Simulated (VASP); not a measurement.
# Ga3As3O in VASP: a series of runs

Ga3As3O is run at these levels: PBE; tasks: single point.

Program: VASP 6.6.1. These are calculated values, not measurements. Logs are shortened: lines on timing, memory, paths and dates and some standing lists are left out, and cuts for length are marked.

**1. The cell of the first run**

The cell holds a slab with vacuum, 7 atoms: a = 4.063 Å, b = 5.746 Å, c = 19.892 Å, α = 90.00°, β = 90.00°, γ = 90.00°.

**2. Single point, PBE, collinear spin, ferromagnetic start**

INCAR reads:

```
SYSTEM = Ga3As3O
PREC = Accurate ; ENCUT = 520
EDIFF = 1E-6 ; ISMEAR = 0
SIGMA = 0.05 ; LREAL = .FALSE.
LASPH = .TRUE. ; NELM = 200
ALGO = Normal ; ISIF = 2
LWAVE = .FALSE. ; LCHARG = .FALSE.
ISPIN = 2 ; MAGMOM = 0 0 0 0 0 0 2
LORBIT = 11 ; LDIPOL = .TRUE.
IDIPOL = 3 ; DIPOL = 0.5 0.5 0.311
GGA = PE ; NBANDS = 43
GGA_COMPAT = .FALSE. ; NELMDL = -8
KPAR = 4
```

KPOINTS reads:

```
regular mesh
0
G
  7 5 1
  0 0 0
```

POSCAR reads:

```
Ga3As3O
1.0
    4.0629609251      0.0000000000      0.0000000000
    0.0000000000      5.7458944437      0.0000000000
    0.0000000000      0.0000000000     19.8924416078
Ga As O
3 3 1
Direct
    0.5000000000      0.5000000000      0.2010813996
    0.0000000000      0.0635976529      0.3146195102
    0.5000000000      0.4877931194      0.3796180525
    0.0000000000      0.2500000000      0.2010813996
    0.5000000000      0.8095618192      0.2945553866
    0.0000000000      0.2894088168      0.4218909761
    0.1666666667      0.7894088168      0.3617543909
```

Potentials or basis: VASP PAW PBE potentials, release 64 (Ga_d, As, O).

Run with:

```console
cat potpaw_PBE.64/Ga_d/POTCAR potpaw_PBE.64/As/POTCAR potpaw_PBE.64/O/POTCAR > POTCAR
mpirun -np 4 vasp_std > vasp.out
```

OUTCAR:

```text
SYSTEM = Ga3As3O
   PREC = Accurate
   ENCUT = 520
   EDIFF = 1E-6
   ISMEAR = 0
   LREAL = .FALSE.
   LASPH = .TRUE.
   NELM = 200
   ISIF = 2
   ISPIN = 2
   LORBIT = 11
   GGA = PE
   NELMDL = -8

 ion  position               nearest neighbor table
   1  0.500  0.500  0.201-   4 2.49   4 2.49   5 2.57
   2  0.000  0.064  0.315-   7 1.95   6 2.50   4 2.50   5 2.53   5 2.53
   3  0.500  0.488  0.380-   7 2.23   6 2.48   6 2.48   5 2.51
   4  0.000  0.250  0.201-   1 2.49   1 2.49   2 2.50
   5  0.500  0.810  0.295-   7 1.91   3 2.51   2 2.53   2 2.53   1 2.57
   6  0.000  0.289  0.422-   3 2.48   3 2.48   2 2.50
   7  0.167  0.789  0.362-   5 1.91   2 1.95   3 2.23

  LATTYP: Found a simple orthorhombic cell.
 ALAT       =     4.0629609251
 B/A-ratio  =     1.4142135624
 C/A-ratio  =     4.8960455132

  Lattice vectors:

 A1 = (   4.0629609251,   0.0000000000,   0.0000000000)
 A2 = (   0.0000000000,   5.7458944437,   0.0000000000)
 A3 = (   0.0000000000,   0.0000000000,  19.8924416078)

Analysis of symmetry for initial positions (statically):
=====================================================================
 Subroutine PRICEL returns:
 Original cell was already a primitive cell.

 Routine SETGRP: Setting up the symmetry group for a
 simple orthorhombic supercell.

 Subroutine GETGRP returns: Found  1 space group operations
 (whereof  1 operations were pure point group operations)
 out of a pool of  8 trial point group operations.

The static configuration has the point symmetry C_1 .

Analysis of symmetry for dynamics (positions and initial velocities):
=====================================================================
 Subroutine PRICEL returns:
 Original cell was already a primitive cell.

 Routine SETGRP: Setting up the symmetry group for a
 simple orthorhombic supercell.

 Subroutine GETGRP returns: Found  1 space group operations
 (whereof  1 operations were pure point group operations)
 out of a pool of  8 trial point group operations.

The dynamic configuration has the point symmetry C_1 .

Analysis of structural, dynamic, and magnetic symmetry:
=====================================================================
 Subroutine PRICEL returns:
 Original cell was already a primitive cell.

 Routine SETGRP: Setting up the symmetry group for a
 simple orthorhombic supercell.

 Subroutine GETGRP returns: Found  1 space group operations
 (whereof  1 operations were pure point group operations)
 out of a pool of  8 trial point group operations.

The overall configuration has the point symmetry C_1 .

 Subroutine INISYM returns: Found  1 space group operations
 (whereof  1 operations are pure point group operations),
 and found     1 'primitive' translations

----------------------------------------------------------------------------------------

                                     Primitive cell

  volume of cell :     464.3959

  direct lattice vectors                    reciprocal lattice vectors
     4.062960925  0.000000000  0.000000000     0.246125921  0.000000000  0.000000000
     0.000000000  5.745894444  0.000000000     0.000000000  0.174037308  0.000000000
     0.000000000  0.000000000 19.892441608     0.000000000  0.000000000  0.050270350

  length of vectors
     4.062960925  5.745894444 19.892441608     0.246125921  0.174037308  0.050270350

  position of ions in fractional coordinates (direct lattice)
     0.500000000  0.500000000  0.201081400
     0.000000000  0.063597653  0.314619510
     0.500000000  0.487793119  0.379618052
     0.000000000  0.250000000  0.201081400
     0.500000000  0.809561819  0.294555387
     0.000000000  0.289408817  0.421890976
     0.166666667  0.789408817  0.361754391

  ion indices of the primitive-cell ions
   primitive index   ion index
                 1           1
                 2           2
                 3           3
                 4           4
                 5           5
                 6           6
                 7           7

[... 46 lines left out ...]
   k-points           NKPTS =     18   k-points in BZ     NKDIM =     18   number of bands    NBANDS=     43
   number of dos      NEDOS =    301   number of ions     NIONS =      7
   total plane-waves  NPLWV = 216000
   dimension x,y,z NGX =    30 NGY =   48 NGZ =  150
   dimension x,y,z NGXF=    60 NGYF=   96 NGZF=  300
   ions per type =               3   3   1
   NGX,Y,Z   is equivalent  to a cutoff of  12.28, 13.89, 12.54 a.u.
   NGXF,Y,Z  is equivalent  to a cutoff of  24.55, 27.78, 25.07 a.u.
 SYSTEM =  Ga3As3O
   PREC   = accura    normal or accurate (medium, high low for compatibility)
   ISTART =      0    job   : 0-new  1-cont  2-samecut
   ICHARG =      2    charge: 1-file 2-atom 10-const
   ISPIN  =      2    spin polarized calculation?
   LNONCOLLINEAR =      F non collinear calculations
   LSORBIT =      F    spin-orbit coupling
   LASPH  =      T    aspherical Exc in radial PAW
   ENCUT  =  520.0 eV  38.22 Ry    6.18 a.u.   7.55 10.68 36.99*2*pi/ulx,y,z
   NELM   =    200;   NELMIN=  2; NELMDL= -8     # of ELM steps
   EDIFF  = 0.1E-05   stopping-criterion for ELM
   LREAL  =      F    real-space projection
[... 7 lines left out ...]
   TEBEG  =    0.0;   TEEND  =   0.0 temperature during run
   PSTRESS=    0.0 pullay stress
   NELECT =      60.0000    total number of electrons
   NUPDOWN=      -1.0000    fix difference up-down
   EMIN   =  10.00;   EMAX   =-10.00  energy-range for DOS
   EFERMI =   0.00;   METHOD = LEGACY
   ISMEAR =     0;   SIGMA  =   0.05  broadening in eV -4-tet -1-fermi 0-gaus
   EFERMI_NEDOS =   21; number of points for ismear=-14 and -15
   IALGO  =     38    algorithm
   IMIX   =      4    mixing-type and parameters
     AMIX     =   0.40;   BMIX     =  1.00
     AMIX_MAG =   1.60;   BMIX_MAG =  1.00
  volume/ion in A,a.u.               =      66.34       447.70
  Fermi-wavevector in a.u.,A,eV,Ry     =   0.827616  1.563968  9.319297  0.684949
  Thomas-Fermi vector in A             =   1.939851
   LORBIT       =     11    0 simple, 1 ext, 2 COOP (PROOUT), +10 PAW based schemes
   GGA     = PE    functional components
   LHFCALC =     F    Hartree Fock is set to
   AEXX    =    0.0000 exact exchange contribution
   IVDW    =     0    specifies the selected vdW correction
   LEPSILON=     F    determine dielectric tensor
   LRPA    =     F    only Hartree local field effects (RPA)
 spin polarized calculation
 Gauss-broadening in eV      SIGMA  =   0.05
  energy-cutoff  :      520.00
  volume of cell :      464.40
 maximum number of plane-waves:     12539
 NGX is ok and might be reduce to    30

 dipolmoment           0.000000      0.000000     -0.032222 electrons x Angstroem

 number of electron      60.0000039 magnetization       0.0003394

 number of electron      60.0000039 magnetization      -0.0000173

 dipolmoment           0.000000      0.000000      0.049780 electrons x Angstroem

 Free energy of the ion-electron system (eV)
  ---------------------------------------------------
  ext. energy  EPLUGINS =         0.00000000
  ---------------------------------------------------
  free energy    TOTEN  =       -27.60552988 eV

  energy without entropy =      -27.60541247  energy(sigma->0) =      -27.60547117

 E-fermi :  -2.2803     XC(G=0):  -3.7256

 val. band max:       -2.3745824178   @ k =   0.4286   0.0000   0.0000
 cond. band min:      -2.1889662455   @ k =   0.2857  -0.2000   0.0000
 fundamental gap:      0.1856161722
 Fermi energy:        -2.2803326650

 spin component 1

 k-point     1 :       0.0000    0.0000    0.0000
  band No.  band energies     occupation
      1     -21.6171      1.00000
      2     -17.0985      1.00000
      3     -17.0821      1.00000
      4     -17.0319      1.00000
      5     -17.0267      1.00000
      6     -16.9920      1.00000
[... 799 lines left out ...]
     41       4.4739      0.00000
     42       4.7652      0.00000
 Fermi energy:        -2.2803326650

 spin component 2

 k-point     1 :       0.0000    0.0000    0.0000
  band No.  band energies     occupation
      1     -21.6171      1.00000
      2     -17.0985      1.00000
      3     -17.0821      1.00000
      4     -17.0319      1.00000
      5     -17.0267      1.00000
      6     -16.9920      1.00000
[... 799 lines left out ...]
     41       4.4709      0.00000
     42       4.7660      0.00000
 [bands above 42 left out]

------------------------ aborting loop because EDIFF is reached ----------------------------------------

 vacuum level on the upper side and lower side of the slab       (xc-potential included)         0.191        -0.185

  FORCE on cell =-STRESS in cart. coord.  units (eV):
  Direction    XX          YY          ZZ          XY          YZ          ZX
  --------------------------------------------------------------------------------------
  -------------------------------------------------------------------------------------
  Total        2.2282432      1.6758843      1.0178461     -0.6247759      0.5765594      0.3609378
  in kB        7.6874941      5.7818422      3.5115942     -2.1554923      1.9891442      1.2452443
  external PRESSURE =       5.6603102 kB  Pullay stress =       0.0000000 kB

 VOLUME and BASIS-vectors are now :
 -----------------------------------------------------------------------------
  energy-cutoff  :      520.00
  volume of cell :      464.40
      direct lattice vectors                 reciprocal lattice vectors
     4.062960925  0.000000000  0.000000000     0.246125921  0.000000000  0.000000000
     0.000000000  5.745894444  0.000000000     0.000000000  0.174037308  0.000000000
     0.000000000  0.000000000 19.892441608     0.000000000  0.000000000  0.050270350

 POSITION                                       TOTAL-FORCE (eV/Angst)
 -----------------------------------------------------------------------------------
      2.03148      2.87295      4.00000        -0.231587     -0.298349      0.845915
      0.00000      0.36543      6.25855        -0.827991      1.302460      0.807667
      2.03148      2.80281      7.55153        -0.118713     -0.418772      0.213800
      0.00000      1.43647      4.00000         0.123787      0.122311     -0.927854
      2.03148      4.65166      5.85943         0.527634     -0.857232     -1.071438
      0.00000      1.66291      8.39244        -0.010486      0.199874      0.026815
      0.67716      4.53586      7.19618         0.537356     -0.050292      0.105095
 -----------------------------------------------------------------------------------
    total drift:                               -0.000031      0.000676     -0.000061

  FREE ENERGIE OF THE ION-ELECTRON SYSTEM (eV)
  ---------------------------------------------------
  free  energy   TOTEN  =       -27.6055298774 eV

  energy  without entropy=      -27.6054124674  energy(sigma->0) =      -27.60547117

 vacuum level on the upper side and lower side of the slab         2.884         2.497

 total charge

# of ion       s       p       d       tot
------------------------------------------
    1        0.979   0.595   9.961  11.535
    2        0.873   0.732  10.049  11.655
    3        0.951   0.592   9.994  11.536
    4        1.266   1.448   0.023   2.737
    5        1.250   1.447   0.074   2.771
    6        1.276   1.440   0.024   2.739
    7        1.604   3.340   0.000   4.944
--------------------------------------------------
tot          8.199   9.594  30.125  47.919

 magnetization (x)

# of ion       s       p       d       tot
------------------------------------------
    1       -0.000  -0.000   0.000  -0.000
    2       -0.000   0.000   0.000   0.000
    3        0.000   0.000   0.000   0.000
    4        0.000   0.000  -0.000   0.000
    5        0.000   0.000   0.000   0.000
    6       -0.000   0.000  -0.000  -0.000
    7       -0.000   0.000   0.000   0.000
--------------------------------------------------
tot         -0.000   0.000   0.000   0.000
```

It took 5.9 min on 4 MPI ranks of Intel Xeon Platinum 8559C (Emerald Rapids), shared host; peak memory 1 GiB.

Results:

```
Free energy                                           : -27.6055 eV
Largest force                                         : 1.742 eV/Å
Band gap on the k mesh                                : 0.19 eV (least direct gap 0.29 eV)
Net moment                                            : 0.00 μB per cell
Valence electrons inside the program's atomic spheres : Ga 11.54, 11.65 (each value once); As 2.74, 2.77 (each value once); O 4.94
```

Forces on the atoms (eV/Å):
```
Ga  -0.232 -0.298  0.846
Ga  -0.828  1.302  0.808
Ga  -0.119 -0.419  0.214
As   0.124  0.122 -0.928
As   0.528 -0.857 -1.071
As  -0.010  0.200  0.027
O    0.537 -0.050  0.105
```

**3. Single point, PBE, collinear spin, ferromagnetic start**

INCAR reads:

```
ALGO = Normal ; DIPOL = 0.5 0.5 0.330
EDIFF = 1E-6 ; ENCUT = 520
GGA = PE ; GGA_COMPAT = False
IDIPOL = 3 ; ISIF = 2
ISMEAR = 0 ; ISPIN = 2
KPAR = 4 ; LASPH = True
LCHARG = True ; LDIPOL = True
LORBIT = 11 ; LREAL = False
LVACPOTAV = True ; LVHAR = True
LWAVE = False ; MAGMOM = 0 0 0 0 0 0 2
NBANDS = 43 ; NELM = 200
NELMDL = -8 ; PREC = Accurate
SIGMA = 0.05
```

KPOINTS reads:

```
k-points
0
Gamma
  7 5 1
```

Changes to POSCAR since step 2:

```diff
@@ -14,2 +14,2 @@
     0.0000000000      0.2894088168      0.4218909761
-    0.1666666667      0.7894088168      0.3617543909
+    0.1666666667      0.2894088168      0.4989892204
```

Potentials or basis: VASP PAW PBE potentials, release 64 (Ga_d, As, O).

Run with:

```console
cat potpaw_PBE.64/Ga_d/POTCAR potpaw_PBE.64/As/POTCAR potpaw_PBE.64/O/POTCAR > POTCAR
mpirun -np 4 vasp_std > vasp.out
```

Wall time 12 min (4 MPI ranks of Oxide Virtual Turin-like, shared host); peak memory 1 GiB.

It converged, with:

| Item | Value |
| --- | --- |
| Free energy | -27.5344 eV |
| Largest force | 0.881 eV/Å |
| Band gap on the k mesh | 0.39 eV (least direct gap 0.61 eV) |
| Net moment | 0.00 μB per cell |
| Valence electrons inside the program's atomic spheres | Ga 11.53, 11.61, 11.57; As 2.74, 2.76, 2.84; O 4.91 |

Forces on the atoms (eV/Å):
```
Ga  -0.007 -0.165  0.866
Ga   0.094 -0.700 -0.317
Ga  -0.346  0.379 -0.073
As  -0.040  0.292 -0.568
As   0.140  0.033 -0.076
As   0.114  0.636 -0.296
O    0.045 -0.476  0.464
```

Levels at points of the mesh, in eV from the valence-band top:
Spin up:
| k point | band 27 | band 28 | band 29 | band 30 | band 31 | band 32 | band 33 | band 34 |
| --- | --- | --- | --- | --- | --- | --- | --- | --- |
| (0.00, 0.00, 0.00) | -1.79 | -0.64 | -0.49 | -0.07 | 0.61 | 1.09 | 1.90 | 2.43 |
Spin down:
```csv
k point,band 26,band 27,band 28,band 29,band 30,band 31,band 32,band 33,band 34,band 35
"(0.00, 0.00, 0.00)",-1.88,-1.79,-0.64,-0.49,-0.07,0.61,1.09,1.90,2.43,3.01
```

[end of part 1 of 2]
